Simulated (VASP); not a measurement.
## HfTa2N4: relaxation of cell and atoms with PBE

HfTa2N4:

```
Hf Ta N
1.0
     2.97714    0.00000    0.00000
    -1.48857    2.57828    0.00000
     0.00000    0.00000   11.23074
Hf Ta N
1 2 4
Cartesian
  0.0000 1.7189 6.0139
  0.0000 1.7189 8.5205
  0.0000 0.0000 2.7178
  0.0000 1.7189 4.0911
  0.0000 0.0000 7.1005
  0.0000 0.0000 9.8526
  0.0000 1.7189 1.3930
```

The cell was generated, and may not be a known phase.

| Property | Result |
| --- | --- |
| Program | VASP 6.6.1 |
| Task | relaxation of cell and atoms |
| Functional | PBE |
| Potentials or basis | VASP PAW PBE potentials, release 64 (Hf_pv, Ta_pv, N) |
| Cutoff | 600 eV |
| k mesh | 5 × 5 × 1 |
| Occupations | gaussian, width 0.15 eV |
| Spin | no spin polarisation |
| Dipole correction | no |
| Further INCAR settings | ALGO = Normal; EDIFF = 1e-07; IBRION = 2; EDIFFG = -0.08; NSW = 36; ISIF = 3 |

```
Relaxed volume                        : 13.67 Å³/atom
Relaxed cell                          : a = 3.081 Å, b = 3.081 Å, c = 11.638 Å, α = 90.00°, β = 90.00°, γ = 120.00°
Space group after relaxing (to 0.1 Å) : P3m1 (No. 156)
Energy gained by relaxing             : 545.8 meV/atom
Ionic steps                           : 13
Pressure after relaxing               : 0.1 GPa
Largest force after relaxing          : 0.076 eV/Å
Band gap on the k mesh                : 0.18 eV
```

Forces in eV/Å, atoms in the order of the input:
```
Hf   0.000  0.000  0.003
Ta   0.000  0.000 -0.076
Ta   0.000  0.000  0.010
N    0.000  0.000  0.040
N    0.000  0.000  0.017
N    0.000  0.000 -0.007
N    0.000  0.000  0.014
```

Stress tensor (GPa, compression positive):
```
0.21 0.00 0.00
0.00 0.21 0.00
0.00 0.00 0.00
```

Step by step:
```
step  energy change (eV)  largest force (eV/Å)  pressure (GPa)  volume (Å³)
   1              0.0000               10.4486           20.34        86.21
   2             -1.9977                5.6541          -11.01       107.21
   3             -3.3348                4.0381           -4.94        97.58
   4             -3.3948                2.9526            7.04        94.83
   5             -3.7212                1.2917           -0.15        96.16
   6             -3.7903                0.5159           -0.50        95.87
   7             -3.7903                0.5165           -0.50        95.87
   8             -3.8147                0.2104            0.65        95.29
   9             -3.8157                0.2049            0.96        95.15
  10             -3.8184                0.2161           -0.84        95.99
  11             -3.8198                0.1704           -0.19        95.68
  12             -3.8207                0.1000            0.21        95.66
  13             -3.8208                0.0757            0.14        95.67
```

Final structure:
```
Hf Ta N
1.0
     3.08087    0.00000    0.00000
    -1.54043    2.66811    0.00000
     0.00000    0.00000   11.63818
Hf Ta N
1 2 4
Direct
  0.33333 0.66667 0.51974
  0.33333 0.66667 0.78187
  0.00000 0.00000 0.22966
  0.33333 0.66667 0.34592
  0.00000 0.00000 0.64930
  0.00000 0.00000 0.86474
  0.33333 0.66667 0.14277
```

Levels at points of the mesh, in eV from the valence-band top:
| k point | band 24 | band 25 | band 26 | band 27 | band 28 | band 29 |
| --- | --- | --- | --- | --- | --- | --- |
| (0.00, 0.00, 0.00) | -1.95 | -1.72 | -0.20 | 1.59 | 1.59 | 2.78 |

Run time: 4.7 min on 1 thread of Intel(R) Xeon(R) Processor (Emerald Rapids), on a shared host, peak memory 0.24 GiB.

Caveat: the k points lie up to 0.54 Å⁻¹ apart in the final cell; spin-orbit coupling is left out, which moves the levels of the heavy elements; the relaxation stopped at a loose force limit of 0.08 eV/Å, so its end isn't a converged minimum. A k mesh can miss the band edges.
